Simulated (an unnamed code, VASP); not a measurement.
## Two plane-wave programs on Ga2O3

File INCAR:

```
ALGO = Normal ; EDIFF = 1E-6
ENCUT = 600 ; GGA = RP
GGA_COMPAT = F ; ISIF = 2
ISMEAR = 0 ; LASPH = T
LCHARG = F ; LREAL = F
LWAVE = F ; NBANDS = 55
NELM = 120 ; PREC = Accurate
SIGMA = 0.1
```

KPOINTS

```
k-points
0
Gamma
  6 6 6
```

POSCAR

```
Ga2O3
1.0
    2.4997250000      1.4432169000      4.5003166700
   -2.4997250000      1.4432169000      4.5003166700
    0.0000000000     -2.8864338000      4.5003166700
Ga O
4 6
Direct
    0.8559600000      0.8559600000      0.8559600000
    0.6440400000      0.6440400000      0.6440400000
    0.1440400000      0.1440400000      0.1440400000
    0.3559600000      0.3559600000      0.3559600000
    0.0526000000      0.4474000000      0.7500000000
    0.7500000000      0.0526000000      0.4474000000
    0.4474000000      0.7500000000      0.0526000000
    0.9474000000      0.5526000000      0.2500000000
    0.2500000000      0.9474000000      0.5526000000
    0.5526000000      0.2500000000      0.9474000000
```

Input for the unnamed code:

```yaml
crystal:
  lattice:
    - [2.499725, 1.4432169, 4.50031667]
    - [-2.499725, 1.4432169, 4.50031667]
    - [0.0, -2.8864338, 4.50031667]
  atoms:
    - { symbol: Ga, position: [0.85596, 0.85596, 0.85596] }
    - { symbol: Ga, position: [0.64404, 0.64404, 0.64404] }
    - { symbol: Ga, position: [0.14404, 0.14404, 0.14404] }
    - { symbol: Ga, position: [0.35596, 0.35596, 0.35596] }
    - { symbol: O, position: [0.0526, 0.4474, 0.75] }
    - { symbol: O, position: [0.75, 0.0526, 0.4474] }
    - { symbol: O, position: [0.4474, 0.75, 0.0526] }
    - { symbol: O, position: [0.9474, 0.5526, 0.25] }
    - { symbol: O, position: [0.25, 0.9474, 0.5526] }
    - { symbol: O, position: [0.5526, 0.25, 0.9474] }
basis:
  ecutwfc: 420
kpoints:
  mp_grid: { grid: [6, 6, 6] }
hamiltonian:
  xc: rpbe
  pseudopotentials: { kind: paw, paw: { folder: soft_1 } }
scf:
  occupations: { method: gaussian, width: 0.1 }
output:
  forces: true
  stress: true
  eigenvalues: true
```

Alike in both runs: task single point; functional RPBE; k mesh 6 × 6 × 6; occupations gaussian, width 0.1 eV; no spin polarisation.

```csv
,VASP,unnamed code
version,VASP 6.6.1,unnamed code
potentials or method,"VASP PAW PBE potentials, release 64 (Ga_d, O)","scalar-relativistic, plane waves, PAW"
plane-wave cutoff (eV),600,420
valence electrons in the cell,88,88
```

|  | VASP | unnamed code | unnamed code less VASP |
| --- | --- | --- | --- |
| gap on the k mesh at the Fermi level (eV) | 2.81 | 2.82 | +0.009 |
| least direct gap on the mesh (eV) | 3.05 | 3.06 | +0.011 |
| pressure (GPa) | 12.8 | 12.3 | -0.49 |
| traceless stress, the component that is largest in VASP (GPa) | -1.28 | -1.32 | -0.048 |
| rms of the force components (eV/Å) | 0.037 | 0.027 | -0.0097 |

VASP's potentials were made for PBE, not for RPBE. Atom by atom the forces differ by 0.020 eV/Å (rms over components).

Run times:

|  | unnamed code | VASP |
| --- | --- | --- |
| wall time | 0.93 s | not given |
| run on | 8 threads | 1 core |
| processor | Intel Xeon 6975P-C (Granite Rapids) | virtual AMD Turin |
| launch command | `dft run input.yaml --threads 8 --pin off --max-ram 22528MiB --backend cpu --events-out ev --progress --plain --runs-dir out` | `mpirun -np 1 vasp_std > vasp.out` |

Each time is that of a single run on a host shared with other jobs, which can slow it. A time includes anything else that the run computed. The unnamed code was a development build.
